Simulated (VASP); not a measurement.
# HfPtS4 (an interface model) in VASP: single point with LDA

Aim: the single point of HfPtS4 (an interface model) with LDA.

Everything below comes from runs of VASP 6.6.1. Logs are shortened: lines on timing, memory, paths and dates and some standing lists are left out, and cuts for length are marked.

### Step 1. The cell of the first run

The cell holds layers of an interface, 6 atoms: a = 3.539 Å, b = 3.539 Å, c = 23.340 Å, α = 90.00°, β = 90.00°, γ = 120.00°.

### Step 2. Single point, LDA

INCAR

```
SYSTEM = HfPtS4
PREC = Accurate
ENCUT = 400
EDIFF = 1E-6
ISMEAR = 0
SIGMA = 0.04
LREAL = .FALSE.
LASPH = .TRUE.
NELM = 120
ALGO = Normal
ISIF = 2
LWAVE = .FALSE.
LCHARG = .FALSE.
LDIPOL = .TRUE.
IDIPOL = 3
DIPOL = 0.5 0.5 0.504
GGA = CA
NBANDS = 31
GGA_COMPAT = .FALSE.
NELMDL = -8
```

KPOINTS

```
Automatic mesh
0
G
  12 12 1
  0 0 0
```

POSCAR

```
HfPtS4
1.0
    3.5390006607      0.0000000000      0.0000000000
   -1.7695003304      3.0648644762      0.0000000000
    0.0000000000      0.0000000000     23.3400000000
S Hf Pt
4 1 1
Direct
    0.3333333333      0.6666666667      0.3229626380
    0.6666666667      0.3333333333      0.4473379668
    0.0000000000      0.0000000000      0.5725320654
    0.3333333333      0.6666666667      0.6751976739
    0.0000000000      0.0000000000      0.3850823260
    0.6666666667      0.3333333333      0.6238796178
```

Potentials or basis: VASP PAW LDA potentials, release 64 (S, Hf_pv, Pt).

Started as:

```
> cat potpaw_LDA.64/S/POTCAR potpaw_LDA.64/Hf_pv/POTCAR potpaw_LDA.64/Pt/POTCAR > POTCAR
> mpirun -np 1 vasp_std > vasp.out
```

OUTCAR:

```text
SYSTEM = HfPtS4
   PREC = Accurate
   ENCUT = 400
   EDIFF = 1E-6
   ISMEAR = 0
   LREAL = .FALSE.
   LASPH = .TRUE.
   NELM = 120
   ISIF = 2
   GGA = CA
   NELMDL = -8

 ion  position               nearest neighbor table
   1  0.333  0.667  0.323-   5 2.51   5 2.51   5 2.51
   2  0.667  0.333  0.447-   5 2.51   5 2.51   5 2.51
   3  0.000  0.000  0.573-   6 2.37   6 2.37   6 2.37
   4  0.333  0.667  0.675-   6 2.37   6 2.37   6 2.37
   5  0.000  0.000  0.385-   1 2.51   1 2.51   1 2.51   2 2.51   2 2.51   2 2.51
   6  0.667  0.333  0.624-   4 2.37   4 2.37   4 2.37   3 2.37   3 2.37   3 2.37

  LATTYP: Found a hexagonal cell.
 ALAT       =     3.5390006607
 C/A-ratio  =     6.5950821256

  Lattice vectors:

 A1 = (   3.5390006607,   0.0000000000,   0.0000000000)
 A2 = (  -1.7695003304,   3.0648644762,   0.0000000000)
 A3 = (   0.0000000000,   0.0000000000,  23.3400000000)

Analysis of symmetry for initial positions (statically):
=====================================================================
 Subroutine PRICEL returns:
 Original cell was already a primitive cell.

 Routine SETGRP: Setting up the symmetry group for a
 hexagonal supercell.

 Subroutine GETGRP returns: Found  6 space group operations
 (whereof  6 operations were pure point group operations)
 out of a pool of 24 trial point group operations.

The static configuration has the point symmetry C_3v.

Analysis of symmetry for dynamics (positions and initial velocities):
=====================================================================
 Subroutine PRICEL returns:
 Original cell was already a primitive cell.

 Routine SETGRP: Setting up the symmetry group for a
 hexagonal supercell.

 Subroutine GETGRP returns: Found  6 space group operations
 (whereof  6 operations were pure point group operations)
 out of a pool of 24 trial point group operations.

The dynamic configuration has the point symmetry C_3v.

 Subroutine INISYM returns: Found  6 space group operations
 (whereof  6 operations are pure point group operations),
 and found     1 'primitive' translations

----------------------------------------------------------------------------------------

                                     Primitive cell

  volume of cell :     253.1586

  direct lattice vectors                    reciprocal lattice vectors
     3.539000661  0.000000000  0.000000000     0.282565644  0.163139350  0.000000000
    -1.769500330  3.064864476  0.000000000     0.000000000  0.326278701  0.000000000
     0.000000000  0.000000000 23.340000000     0.000000000  0.000000000  0.042844901

  length of vectors
     3.539000661  3.539000661 23.340000000     0.326278701  0.326278701  0.042844901

  position of ions in fractional coordinates (direct lattice)
     0.333333333  0.666666667  0.322962638
     0.666666667  0.333333333  0.447337967
     0.000000000  0.000000000  0.572532065
     0.333333333  0.666666667  0.675197674
     0.000000000  0.000000000  0.385082326
     0.666666667  0.333333333  0.623879618

  ion indices of the primitive-cell ions
   primitive index   ion index
                 1           1
                 2           2
                 3           3
                 4           4
                 5           5
                 6           6

----------------------------------------------------------------------------------------

 KPOINTS: Automatic mesh

Automatic generation of k-mesh.
 Grid dimensions read from file:
 generate k-points for:   12   12    1

 Generating k-lattice:

  Cartesian coordinates                     Fractional coordinates (reciprocal lattice)
     0.023547137  0.013594946  0.000000000     0.083333333 -0.000000000  0.000000000
     0.000000000  0.027189892  0.000000000     0.000000000  0.083333333  0.000000000
     0.000000000  0.000000000  0.042844901     0.000000000  0.000000000  1.000000000

  Length of vectors
     0.027189892  0.027189892  0.042844901

  Shift w.r.t. Gamma in fractional coordinates (k-lattice)
     0.000000000  0.000000000  0.000000000

 Subroutine IBZKPT returns following result:
 ===========================================

 Found     19 irreducible k-points:

 Following reciprocal coordinates:
            Coordinates               Weight
  0.000000  0.000000  0.000000      1.000000
  0.083333 -0.000000  0.000000      6.000000
  0.166667 -0.000000  0.000000      6.000000
  0.250000 -0.000000  0.000000      6.000000
  0.333333 -0.000000  0.000000      6.000000
  0.416667 -0.000000  0.000000      6.000000
[... 11 lines left out ...]
  0.333333  0.250000  0.000000     12.000000
  0.333333  0.333333  0.000000      2.000000
   k-points           NKPTS =     19   k-points in BZ     NKDIM =     19   number of bands    NBANDS=     31
   number of dos      NEDOS =    301   number of ions     NIONS =      6
   total plane-waves  NPLWV =  92160
   dimension x,y,z NGX =    24 NGY =   24 NGZ =  160
   dimension x,y,z NGXF=    48 NGYF=   48 NGZF=  320
   ions per type =               4   1   1
   NGX,Y,Z   is equivalent  to a cutoff of  11.27, 11.27, 11.40 a.u.
   NGXF,Y,Z  is equivalent  to a cutoff of  22.55, 22.55, 22.79 a.u.
 SYSTEM =  HfPtS4
   PREC   = accura    normal or accurate (medium, high low for compatibility)
   ISTART =      0    job   : 0-new  1-cont  2-samecut
   ICHARG =      2    charge: 1-file 2-atom 10-const
   ISPIN  =      1    spin polarized calculation?
   LNONCOLLINEAR =      F non collinear calculations
   LSORBIT =      F    spin-orbit coupling
   LASPH  =      T    aspherical Exc in radial PAW
   ENCUT  =  400.0 eV  29.40 Ry    5.42 a.u.   5.77  5.77 38.06*2*pi/ulx,y,z
   NELM   =    120;   NELMIN=  2; NELMDL= -8     # of ELM steps
   EDIFF  = 0.1E-05   stopping-criterion for ELM
   LREAL  =      F    real-space projection
   EDIFFG = 0.1E-04   stopping-criterion for IOM
   NSW    =      0    number of steps for IOM
   IBRION =     -1    ionic relax: 0-MD 1-quasi-New 2-CG
   NFREE  =      0    steps in history (QN), initial steepest desc. (CG)
   ISIF   =      2    stress and relaxation
   ISYM   =      2    0-nonsym 1-usesym 2-fastsym
   POTIM  = 0.5000    time-step for ionic-motion
   TEBEG  =    0.0;   TEEND  =   0.0 temperature during run
   PSTRESS=    0.0 pullay stress
   NELECT =      44.0000    total number of electrons
   NUPDOWN=      -1.0000    fix difference up-down
   EMIN   =  10.00;   EMAX   =-10.00  energy-range for DOS
   EFERMI =   0.00;   METHOD = LEGACY
   ISMEAR =     0;   SIGMA  =   0.04  broadening in eV -4-tet -1-fermi 0-gaus
   EFERMI_NEDOS =   21; number of points for ismear=-14 and -15
   IALGO  =     38    algorithm
   IMIX   =      4    mixing-type and parameters
     AMIX     =   0.40;   BMIX     =  1.00
     AMIX_MAG =   1.60;   BMIX_MAG =  1.00
  volume/ion in A,a.u.               =      42.19       284.73
  Fermi-wavevector in a.u.,A,eV,Ry     =   0.913611  1.726475 11.356587  0.834686
  Thomas-Fermi vector in A             =   2.038143
   LORBIT       =      0    0 simple, 1 ext, 2 COOP (PROOUT), +10 PAW based schemes
   GGA     = CA    functional components
   LHFCALC =     F    Hartree Fock is set to
   AEXX    =    0.0000 exact exchange contribution
   IVDW    =     0    specifies the selected vdW correction
   LEPSILON=     F    determine dielectric tensor
   LRPA    =     F    only Hartree local field effects (RPA)
 non-spin polarized calculation
 Gauss-broadening in eV      SIGMA  =   0.04
  energy-cutoff  :      400.00
  volume of cell :      253.16
 maximum number of plane-waves:      4620
 NGX is ok and might be reduce to    24
   NGX = 11   NGY = 11   NGZ = 77

 dipolmoment           0.000000      0.000000     -0.000114 electrons x Angstroem

 number of electron      43.9999987 magnetization

 dipolmoment           0.000000      0.000000      0.000910 electrons x Angstroem

 Free energy of the ion-electron system (eV)
  ---------------------------------------------------
  ext. energy  EPLUGINS =         0.00000000
  ---------------------------------------------------
  free energy    TOTEN  =       -42.83570077 eV

  energy without entropy =      -42.83570077  energy(sigma->0) =      -42.83570077

 E-fermi :  -0.8774     XC(G=0):  -5.4122

 val. band max:       -1.1330831086   @ k =   0.0833   0.0833   0.0000
 cond. band min:      -0.2828816100   @ k =   0.5000  -0.0000   0.0000
 fundamental gap:      0.8502014986
 Fermi energy:        -0.8773688670

 k-point     1 :       0.0000    0.0000    0.0000
  band No.  band energies     occupation
      1     -31.6138      2.00000
      2     -31.4792      2.00000
      3     -31.4792      2.00000
      4     -15.6398      2.00000
      5     -14.3459      2.00000
      6     -13.1897      2.00000
[... 23 lines left out ...]
     30       4.5398      0.00000
     31       4.5476      0.00000

 k-point     2 :       0.0833   -0.0000    0.0000
  band No.  band energies     occupation
      1     -31.6102      2.00000
      2     -31.4975      2.00000
      3     -31.4833      2.00000
      4     -15.5482      2.00000
      5     -14.2546      2.00000
      6     -13.2105      2.00000
[... 23 lines left out ...]
     30       4.4968      0.00000
     31       4.5839      0.00000

 k-point     3 :       0.1667   -0.0000    0.0000
  band No.  band energies     occupation
      1     -31.6005      2.00000
      2     -31.5469      2.00000
      3     -31.4943      2.00000
      4     -15.2842      2.00000
      5     -13.9988      2.00000
      6     -13.2698      2.00000
[... 533 lines left out ...]
     30       5.5721      0.00000
     31       6.7640      0.00000

 k-point    19 :       0.3333    0.3333    0.0000
  band No.  band energies     occupation
      1     -31.6626      2.00000
      2     -31.6625      2.00000
      3     -31.5530      2.00000
      4     -13.5847      2.00000
      5     -13.5599      2.00000
      6     -12.7038      2.00000
[... 23 lines left out ...]
     30       5.7743      0.00000
     31       6.7851      0.00000

------------------------ aborting loop because EDIFF is reached ----------------------------------------

 vacuum level on the upper side and lower side of the slab       (xc-potential included)        -0.176        -0.181

  FORCE on cell =-STRESS in cart. coord.  units (eV):
  Direction    XX          YY          ZZ          XY          YZ          ZX
  --------------------------------------------------------------------------------------
  -------------------------------------------------------------------------------------
  Total       -0.1428043     -0.1428043     -0.1511779      0.0000000     -0.0000000      0.0000000
  in kB       -0.9037721     -0.9037721     -0.9567669      0.0000000     -0.0000000      0.0000000
  external PRESSURE =      -0.9214370 kB  Pullay stress =       0.0000000 kB

 VOLUME and BASIS-vectors are now :
 -----------------------------------------------------------------------------
  energy-cutoff  :      400.00
  volume of cell :      253.16
      direct lattice vectors                 reciprocal lattice vectors
     3.539000661  0.000000000  0.000000000     0.282565644  0.163139350  0.000000000
    -1.769500330  3.064864476  0.000000000     0.000000000  0.326278701  0.000000000
     0.000000000  0.000000000 23.340000000     0.000000000  0.000000000  0.042844901

 POSITION                                       TOTAL-FORCE (eV/Angst)
 -----------------------------------------------------------------------------------
     -0.00000      2.04324      7.53795         0.000000     -0.000000      0.034011
      1.76950      1.02162     10.44087        -0.000000     -0.000000     -0.033662
      0.00000      0.00000     13.36290        -0.000000     -0.000000     -0.000209
     -0.00000      2.04324     15.75911         0.000000      0.000000      0.000603
      0.00000      0.00000      8.98782         0.000000     -0.000000      0.000332
      1.76950      1.02162     14.56135        -0.000000     -0.000000     -0.001076
 -----------------------------------------------------------------------------------
    total drift:                                0.000000     -0.000000      0.000873

  FREE ENERGIE OF THE ION-ELECTRON SYSTEM (eV)
  ---------------------------------------------------
  free  energy   TOTEN  =       -42.8357007686 eV

  energy  without entropy=      -42.8357007686  energy(sigma->0) =      -42.83570077

 vacuum level on the upper side and lower side of the slab         5.027         5.023
```

Wall time 2.7 min (1 thread of Intel Xeon 8481C, shared host); peak memory 0.3 GiB.

Results:

| Item | Value |
| --- | --- |
| Free energy | -42.8357 eV |
| Largest force | 0.034 eV/Å |
| Band gap on the k mesh | 0.85 eV (least direct gap 1.56 eV) |

Forces on the atoms (eV/Å):
```
S    0.000  0.000  0.034
S    0.000  0.000 -0.034
S    0.000  0.000  0.000
S    0.000  0.000  0.001
Hf   0.000  0.000  0.000
Pt   0.000  0.000 -0.001
```

Levels at points of the mesh, in eV from the valence-band top:
```
           k point  band 18  band 19  band 20  band 21  band 22  band 23  band 24  band 25  band 26  band 27
(0.00, 0.00, 0.00)    -0.55    -0.55    -0.38    -0.06    -0.06     1.82     1.82     2.54     3.11     3.11
(0.50, 0.00, 0.00)    -2.40    -1.97    -1.75    -1.43    -1.14     0.85     2.67     2.87     4.15     4.32
```

Caveat: spin-orbit coupling is left out, which moves the levels of the heavy elements.
